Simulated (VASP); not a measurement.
# TaN (Fm-3m) in VASP: further runs

The runs below take TaN through relaxation of cell and atoms, single point, with LDA.

Everything below comes from runs of VASP 6.6.1. Logs are shortened: lines on timing, memory, paths and dates and some standing lists are left out, and cuts for length are marked.

### 1 The cell of the first run

Symmetry: Fm-3m, No. 225, cubic system. Conventional cell: a = 4.349 Å, b = 4.349 Å, c = 4.349 Å, α = 90.00°, β = 90.00°, γ = 90.00°. Ta (site symmetry m-3m) has 6 N at 2.17 Å within 2.9 Å. Within 2.9 Å of N (site symmetry m-3m) lie 6 Ta at 2.17 Å.

### 2 Relaxation of cell and atoms, LDA, target pressure 20 GPa, at which the enthalpy is minimised

Input file INCAR:

```
SYSTEM = TaN
  PREC = Accurate
  ENCUT = 600
  EDIFF = 1E-7
  ISMEAR = -1
  SIGMA = 0.15
  LREAL = .FALSE.
  LASPH = .TRUE.
  NELM = 120
  ALGO = Normal
  ISIF = 3
  LWAVE = .FALSE.
  LCHARG = .FALSE.
  IBRION = 2
  NSW = 80
  EDIFFG = -0.001
  PSTRESS = 200.0
  GGA_COMPAT = .FALSE.
  NELMIN = 4
```

Input file KPOINTS:

```
Automatic mesh
0
G
  16 16 16
  0 0 0
```

Input file POSCAR:

```
TaN
1.0
    0.0000000000      2.1747153530      2.1747153530
    2.1747153530      0.0000000000      2.1747153530
    2.1747153530      2.1747153530      0.0000000000
Ta N
1 1
Direct
    0.5000000000      0.5000000000      0.5000000000
    0.0000000000      0.0000000000      0.0000000000
```

Potentials or basis: VASP PAW LDA potentials, release 64 (Ta_pv, N).

The run is started by

```bash
> cat potpaw_LDA.64/Ta_pv/POTCAR potpaw_LDA.64/N/POTCAR > POTCAR
> mpirun -np 1 vasp_std > vasp.out
```

OUTCAR:

```text
SYSTEM = TaN
   PREC = Accurate
   ENCUT = 600
   EDIFF = 1E-7
   ISMEAR = -1
   LREAL = .FALSE.
   LASPH = .TRUE.
   NELM = 120
   ISIF = 3
   IBRION = 2
   NSW = 80
   EDIFFG = -0.001
   PSTRESS = 200.0
   NELMIN = 4

 ion  position               nearest neighbor table
   1  0.500  0.500  0.500-   2 2.17   2 2.17   2 2.17   2 2.17   2 2.17   2 2.17
   2  0.000  0.000  0.000-   1 2.17   1 2.17   1 2.17   1 2.17   1 2.17   1 2.17

  LATTYP: Found a face centered cubic cell.
 ALAT       =     4.3494307060

  Lattice vectors:

 A1 = (   0.0000000000,   2.1747153530,   2.1747153530)
 A2 = (   2.1747153530,   0.0000000000,   2.1747153530)
 A3 = (   2.1747153530,   2.1747153530,   0.0000000000)

Analysis of symmetry for initial positions (statically):
=====================================================================
 Subroutine PRICEL returns:
 Original cell was already a primitive cell.

 Routine SETGRP: Setting up the symmetry group for a
 face centered cubic supercell.

 Subroutine GETGRP returns: Found 48 space group operations
 (whereof 48 operations were pure point group operations)
 out of a pool of 48 trial point group operations.

The static configuration has the point symmetry O_h .

Analysis of symmetry for dynamics (positions and initial velocities):
=====================================================================
 Subroutine PRICEL returns:
 Original cell was already a primitive cell.

 Routine SETGRP: Setting up the symmetry group for a
 face centered cubic supercell.

 Subroutine GETGRP returns: Found 48 space group operations
 (whereof 48 operations were pure point group operations)
 out of a pool of 48 trial point group operations.

The dynamic configuration has the point symmetry O_h .

 Subroutine INISYM returns: Found 48 space group operations
 (whereof 48 operations are pure point group operations),
 and found     1 'primitive' translations

----------------------------------------------------------------------------------------

                                     Primitive cell

  volume of cell :      20.5701

  direct lattice vectors                    reciprocal lattice vectors
     0.000000000  2.174715353  2.174715353    -0.229915147  0.229915147  0.229915147
     2.174715353  0.000000000  2.174715353     0.229915147 -0.229915147  0.229915147
     2.174715353  2.174715353  0.000000000     0.229915147  0.229915147 -0.229915147

  length of vectors
     3.075511947  3.075511947  3.075511947     0.398224716  0.398224716  0.398224716

  position of ions in fractional coordinates (direct lattice)
     0.500000000  0.500000000  0.500000000
     0.000000000  0.000000000  0.000000000

  ion indices of the primitive-cell ions
   primitive index   ion index
                 1           1
                 2           2

----------------------------------------------------------------------------------------

 KPOINTS: Automatic mesh

Automatic generation of k-mesh.
 Grid dimensions read from file:
 generate k-points for:   16   16   16

 Generating k-lattice:

  Cartesian coordinates                     Fractional coordinates (reciprocal lattice)
    -0.014369697  0.014369697  0.014369697     0.062500000  0.000000000  0.000000000
     0.014369697 -0.014369697  0.014369697     0.000000000  0.062500000  0.000000000
     0.014369697  0.014369697 -0.014369697     0.000000000  0.000000000  0.062500000

  Length of vectors
     0.024889045  0.024889045  0.024889045

  Shift w.r.t. Gamma in fractional coordinates (k-lattice)
     0.000000000  0.000000000  0.000000000

 Subroutine IBZKPT returns following result:
 ===========================================

 Found    145 irreducible k-points:

 Following reciprocal coordinates:
            Coordinates               Weight
  0.000000  0.000000  0.000000      1.000000
  0.062500  0.000000  0.000000      8.000000
  0.125000  0.000000  0.000000      8.000000
  0.187500  0.000000  0.000000      8.000000
  0.250000  0.000000  0.000000      8.000000
  0.312500  0.000000  0.000000      8.000000
[... 16 lines left out ...]
 -0.125000  0.062500  0.000000     24.000000
 -0.062500  0.062500  0.000000     12.000000
 [... further k-points ...]
   k-points           NKPTS =    145   k-points in BZ     NKDIM =    145   number of bands    NBANDS=     12
   number of dos      NEDOS =    301   number of ions     NIONS =      2
   total plane-waves  NPLWV =  21952
   dimension x,y,z NGX =    28 NGY =   28 NGZ =   28
   dimension x,y,z NGXF=    56 NGYF=   56 NGZF=   56
   ions per type =               1   1
   NGX,Y,Z   is equivalent  to a cutoff of  15.14, 15.14, 15.14 a.u.
   NGXF,Y,Z  is equivalent  to a cutoff of  30.27, 30.27, 30.27 a.u.
 SYSTEM =  TaN
   PREC   = accura    normal or accurate (medium, high low for compatibility)
   ISTART =      0    job   : 0-new  1-cont  2-samecut
   ICHARG =      2    charge: 1-file 2-atom 10-const
   ISPIN  =      1    spin polarized calculation?
   LNONCOLLINEAR =      F non collinear calculations
   LSORBIT =      F    spin-orbit coupling
   LASPH  =      T    aspherical Exc in radial PAW
   ENCUT  =  600.0 eV  44.10 Ry    6.64 a.u.   6.14  6.14  6.14*2*pi/ulx,y,z
   NELM   =    120;   NELMIN=  4; NELMDL= -5     # of ELM steps
   EDIFF  = 0.1E-06   stopping-criterion for ELM
   LREAL  =      F    real-space projection
   EDIFFG = -.1E-02   stopping-criterion for IOM
   NSW    =     80    number of steps for IOM
   IBRION =      2    ionic relax: 0-MD 1-quasi-New 2-CG
   NFREE  =      1    steps in history (QN), initial steepest desc. (CG)
   ISIF   =      3    stress and relaxation
   ISYM   =      2    0-nonsym 1-usesym 2-fastsym
   POTIM  = 0.5000    time-step for ionic-motion
   TEBEG  =    0.0;   TEEND  =   0.0 temperature during run
   PSTRESS=  200.0 pullay stress
   NELECT =      16.0000    total number of electrons
   NUPDOWN=      -1.0000    fix difference up-down
   EMIN   =  10.00;   EMAX   =-10.00  energy-range for DOS
   EFERMI =   0.00;   METHOD = LEGACY
   ISMEAR =    -1;   SIGMA  =   0.15  broadening in eV -4-tet -1-fermi 0-gaus
   EFERMI_NEDOS =   21; number of points for ismear=-14 and -15
   IALGO  =     38    algorithm
   IMIX   =      4    mixing-type and parameters
     AMIX     =   0.40;   BMIX     =  1.00
     AMIX_MAG =   1.60;   BMIX_MAG =  1.00
  volume/ion in A,a.u.               =      10.29        69.41
  Fermi-wavevector in a.u.,A,eV,Ry     =   1.505575  2.845124 30.841090  2.266756
  Thomas-Fermi vector in A             =   2.616406
   LORBIT       =      0    0 simple, 1 ext, 2 COOP (PROOUT), +10 PAW based schemes
   GGA     = CA    functional components
   LHFCALC =     F    Hartree Fock is set to
   AEXX    =    0.0000 exact exchange contribution
   IVDW    =     0    specifies the selected vdW correction
   LEPSILON=     F    determine dielectric tensor
   LRPA    =     F    only Hartree local field effects (RPA)
 conjugate gradient relaxation of ions
 non-spin polarized calculation
  energy-cutoff  :      600.00
  volume of cell :       20.57
 maximum number of plane-waves:       701
 NGX is ok and might be reduce to    28

--------------------------------------- Ionic step        1  -------------------------------------------

 number of electron      16.0000001 magnetization

 Free energy of the ion-electron system (eV)
  ---------------------------------------------------
  ext. energy  EPLUGINS =         0.00000000
  ---------------------------------------------------
  free energy    TOTEN  =       -24.17802247 eV

  energy without entropy =      -24.11824365  energy(sigma->0) =      -24.14813306

 E-fermi :   9.7759     XC(G=0): -13.8419

 val. band max:        9.7635656436   @ k =  -0.3125   0.3750   0.1875
 cond. band min:       9.7821350767   @ k =  -0.3125   0.3125   0.1250
 fundamental gap:      0.0185694331
 Fermi energy:         9.7758805338

 k-point     1 :       0.0000    0.0000    0.0000
  band No.  band energies     occupation
      1     -25.7088      2.00000
      2     -25.7088      2.00000
      3     -25.7088      2.00000
      4      -9.0976      2.00000
      5       5.9201      2.00000
      6       5.9201      2.00000
      7       5.9201      2.00000
      8       7.5586      2.00000
      9       7.5586      2.00000
     10       7.5586      2.00000
     11       9.7906      0.95104
     12       9.7906      0.95103
[... 331 lines left out ...]
 k-point    24 :      -0.0625    0.0625    0.0000
  band No.  band energies     occupation
      1     -25.8066      2.00000
      2     -25.7344      2.00000
      3     -25.7110      2.00000
      4      -8.8267      2.00000
      5       4.6816      2.00000
      6       4.9696      2.00000
      7       5.3359      2.00000
      8       7.7402      2.00000
      9       7.9893      1.99999
     10       8.3032      1.99989
     11      10.2685      0.07223
     12      11.1500      0.00021

 [... further k-points ...]

------------------------ aborting loop because EDIFF is reached ----------------------------------------

  FORCE on cell =-STRESS in cart. coord.  units (eV):
  Direction    XX          YY          ZZ          XY          YZ          ZX
  --------------------------------------------------------------------------------------
  -------------------------------------------------------------------------------------
  Total        0.2580271      0.2580271      0.2580271      0.0000000     -0.0000000     -0.0000000
  in kB       20.0973404     20.0973404     20.0973404      0.0000000     -0.0000000     -0.0000000
  external PRESSURE =    -179.9026596 kB  Pullay stress =     200.0000000 kB
[... 289 lines left out ...]
  enthalpy is  TOTEN    =       -21.6604741762 eV   P V=        2.4600218930

--------------------------------------- Ionic step        9  -------------------------------------------

 number of electron      15.9999999 magnetization

 Free energy of the ion-electron system (eV)
  ---------------------------------------------------
  ext. energy  EPLUGINS =         0.00000000
  ---------------------------------------------------
  free energy    TOTEN  =       -24.12055748 eV

  energy without entropy =      -24.06381078  energy(sigma->0) =      -24.09218413

 E-fermi :  10.2890     XC(G=0): -14.0779

 val. band max:       10.2720949342   @ k =  -0.3125   0.3750   0.1875
 cond. band min:      10.2906189436   @ k =  -0.3125   0.3125   0.1250
 fundamental gap:      0.0185240093
 Fermi energy:        10.2890241118

 k-point     1 :       0.0000    0.0000    0.0000
  band No.  band energies     occupation
      1     -25.1154      2.00000
      2     -25.1154      2.00000
      3     -25.1154      2.00000
      4      -8.9405      2.00000
      5       6.3103      2.00000
      6       6.3103      2.00000
      7       6.3103      2.00000
      8       7.9418      2.00000
      9       7.9418      2.00000
     10       7.9418      2.00000
     11      10.3128      0.92085
     12      10.3128      0.92085
[... 331 lines left out ...]
 k-point    24 :      -0.0625    0.0625    0.0000
  band No.  band energies     occupation
      1     -25.2313      2.00000
      2     -25.1452      2.00000
      3     -25.1176      2.00000
      4      -8.6452      2.00000
      5       5.0306      2.00000
      6       5.3027      2.00000
      7       5.6892      2.00000
      8       8.1326      2.00000
      9       8.4027      1.99999
     10       8.7345      1.99994
     11      10.8371      0.05048
     12      11.7528      0.00012

 [... further k-points ...]

------------------------ aborting loop because EDIFF is reached ----------------------------------------

  FORCE on cell =-STRESS in cart. coord.  units (eV):
  Direction    XX          YY          ZZ          XY          YZ          ZX
  --------------------------------------------------------------------------------------
  -------------------------------------------------------------------------------------
  Total        2.4617446      2.4617446      2.4617446      0.0000000     -0.0000000      0.0000000
  in kB      200.1350674    200.1350674    200.1350674      0.0000000     -0.0000000      0.0000000
  external PRESSURE =       0.1350674 kB  Pullay stress =     200.0000000 kB
[... 17 lines left out ...]
  FREE ENERGIE OF THE ION-ELECTRON SYSTEM (eV)
  ---------------------------------------------------
  free  energy   TOTEN  =       -24.1205574816 eV

  energy  without entropy=      -24.0638107820  energy(sigma->0) =      -24.09218413

  enthalpy is  TOTEN    =       -21.6604742358 eV   P V=        2.4600832459

 reached required accuracy - stopping structural energy minimisation
```

Run time: 5.5 min. Hardware: 1 thread of Intel Xeon 8481C, shared host; peak memory 0.19 GiB.

What came out:

```yaml
Free_energy: -24.1206 eV
Relaxed_volume: 9.85 Å³/atom
Relaxed_cell: a = 3.032 Å, b = 3.032 Å, c = 3.032 Å, α = 60.00°, β = 60.00°, γ = 60.00°
Space_group_after_relaxing_to_0.1_Å: Fm-3m (No. 225)
Energy_change_on_relaxing_the_run_minimises_the_enthalpy: +28.7 meV/atom
Ionic_steps: 9
Pressure_after_relaxing: 20.0 GPa
Band_gap_on_the_k_mesh: zero (bands 8 and 9 overlap by 4.48 eV)
```

The path:
| step | energy change (eV) | largest force (eV/Å) | pressure (GPa) | volume (Å³) |
| --- | --- | --- | --- | --- |
| 1 | 0.0000 | 0.0000 | 2.01 | 20.57 |
| 2 | 0.8746 | 0.0000 | 97.92 | 17.32 |
| 3 | 0.0519 | 0.0000 | 18.97 | 19.75 |
| 4 | 0.0565 | 0.0000 | 19.83 | 19.71 |
| 5 | 0.0586 | 0.0000 | 20.21 | 19.70 |
| 6 | 0.0547 | 0.0000 | 19.50 | 19.73 |
| 7 | 0.0574 | 0.0000 | 19.98 | 19.71 |
| 8 | 0.0575 | 0.0000 | 20.02 | 19.71 |
| 9 | 0.0575 | 0.0000 | 20.01 | 19.71 |

Final structure:
```yaml
crystal:
  lattice:
    - [0.00000, 2.14388, 2.14388]
    - [2.14388, 0.00000, 2.14388]
    - [2.14388, 2.14388, 0.00000]
  atoms:
    - { symbol: Ta, position: [0.50000, 0.50000, 0.50000] }
    - { symbol: N, position: [0.00000, 0.00000, 0.00000] }
```

Levels at points of the mesh, in eV from the Fermi level:
```tsv
k point	band 5	band 6	band 7	band 8	band 9	band 10	band 11	band 12
(0.00, 0.00, 0.00)	-3.98	-3.98	-3.98	-2.35	-2.35	-2.35	0.02	0.02
(0.50, 0.00, 0.00)	-10.96	-8.13	-8.13	2.13	2.13	2.26	4.22	8.35
(0.50, 0.50, 0.00)	-6.65	-6.01	-4.73	-4.73	2.32	3.99	3.99	5.49
```

Caveat: the cell is relaxed towards a set pressure, so the run minimises the enthalpy, not the energy; the highest band is partly filled, so the run has too few bands; spin-orbit coupling is left out, which moves the levels of the heavy elements.

(Continued in part 2 of 2.)

The gap in the log of VASP goes by the Fermi energy; the results here count the filled bands.